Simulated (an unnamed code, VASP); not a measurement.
## Mg23ZnO24: VASP beside the unnamed code

```xyz
48
Lattice="-4.9617 2.8646 -4.9829 4.9617 -2.8646 -4.9829 -4.9617 -8.5939 4.9829" Properties=species:S:1:pos:R:3 pbc="T T T"
Zn   -4.9678   -6.6816   -4.9494
Mg   -4.9664   -6.6820   -0.0169
Mg   -1.6640   -6.6867    0.0142
Mg   -1.6538   -6.6749   -4.9687
Mg   -3.3084   -3.8187    0.0126
Mg   -3.3022   -3.8219   -4.9668
Mg    0.0033   -3.8160   -4.9697
Mg   -4.9623   -0.9580   -4.9696
Mg   -1.6554   -0.9541   -4.9693
Mg    3.3118   -3.8214   -4.9682
Mg   -3.3162    1.9064   -4.9694
Mg    1.6514   -0.9446   -4.9665
Mg   -3.3022   -7.6407   -2.4890
Mg   -3.3228   -7.6286    2.5047
Mg   -4.9656   -4.7636   -2.4815
Mg   -0.0006   -7.6523   -2.4845
Mg   -6.6159   -1.9076   -2.4794
Mg   -1.6533   -4.7754   -2.4762
Mg    1.6516   -4.7779   -2.4779
Mg   -3.3073   -1.9070   -2.4775
Mg   -0.0032   -1.9096   -2.4788
Mg    0.0007   -1.9080   -7.4607
Mg   -1.6435    0.9637   -2.4860
Mg   -1.6658    0.9531   -7.4639
O    -4.9657   -6.6818   -2.9288
O    -4.9629   -6.6830    1.9676
O    -6.6232   -3.8179   -2.9772
O    -1.6508   -6.6840   -2.9790
O     1.6513   -6.6871   -2.9761
O    -3.3072   -3.8182   -2.9758
O    -0.0006   -3.8190   -2.9763
O    -4.9615   -0.9536   -2.9762
O    -1.6543   -0.9504   -2.9749
O    -1.6561   -0.9553   -7.9602
O     1.6550   -0.9555   -7.9629
O     1.6486   -0.9479   -2.9753
O    -3.3084   -7.6386   -0.4978
O    -8.2638   -4.7764   -0.4843
O    -4.9653   -4.7653   -0.4907
O    -0.0017   -7.6276   -0.4883
O    -1.6506   -4.7702   -5.4694
O    -1.6554   -4.7770   -0.4841
O    -3.3080   -1.9134   -5.4667
O    -3.3054   -1.9074   -0.4843
O    -0.0026   -1.9135   -0.4866
O     0.0023   -1.9057   -5.4678
O     3.2971   -1.9124   -5.4722
O    -1.6641    0.9537   -5.4725
```

Alike in both runs: task single point; functional PBE; k mesh 2 × 2 × 2; occupations gaussian, width 0.05 eV; collinear spin.

|  | VASP | unnamed code |
| --- | --- | --- |
| version | VASP 6.6.1 | unnamed code |
| potentials or method | VASP PAW PBE potentials, release 64 (Zn, Mg, O) | scalar-relativistic, plane waves, PAW |
| plane-wave cutoff (eV) | 520 | 420 |
| valence electrons in the cell | 202 | 386 |

The unnamed code gave:

| Item | Value |
| --- | --- |
| gap on the k mesh at the Fermi level (eV) | 3.28 |
| rms of the force components (eV/Å) | 0.007 |
| net moment per atom (μB) | 0.00 |

Problem. Which values does VASP return?

Solution. gap on the k mesh at the Fermi level (eV): 3.27; rms of the force components (eV/Å): 0.015; net moment per atom (μB): 0.00.

Atom by atom the forces differ by 0.011 eV/Å (rms over components). VASP's potentials hold 202 valence electrons a cell and the unnamed code's 386, so a difference there can come from the potentials and not from the codes. The unnamed code's warnings: seeded moment not kept.

The k mesh is coarse, so the values compare programs but aren't converged.

How long it took:

|  | VASP | unnamed code |
| --- | --- | --- |
| wall time | not given | 5.6 min |
| run on | 1 MPI rank | 4 threads |
| processor | AMD EPYC 7R13 (Zen 3) | Arm Neoverse N1 |
| GPUs | 1 NVIDIA H100 GPU | none |
| launch command | `mpirun -np 1 vasp_std > vasp.out` | `dft run input.yaml --threads 4 --pin off --max-ram 10240MiB --backend cpu --events-out ev --progress --plain --runs-dir out` |

Each run was timed once on a host shared with other jobs, which can slow it. A time includes anything else that the run computed. The unnamed code was a development build. These times show the scale of the cost.
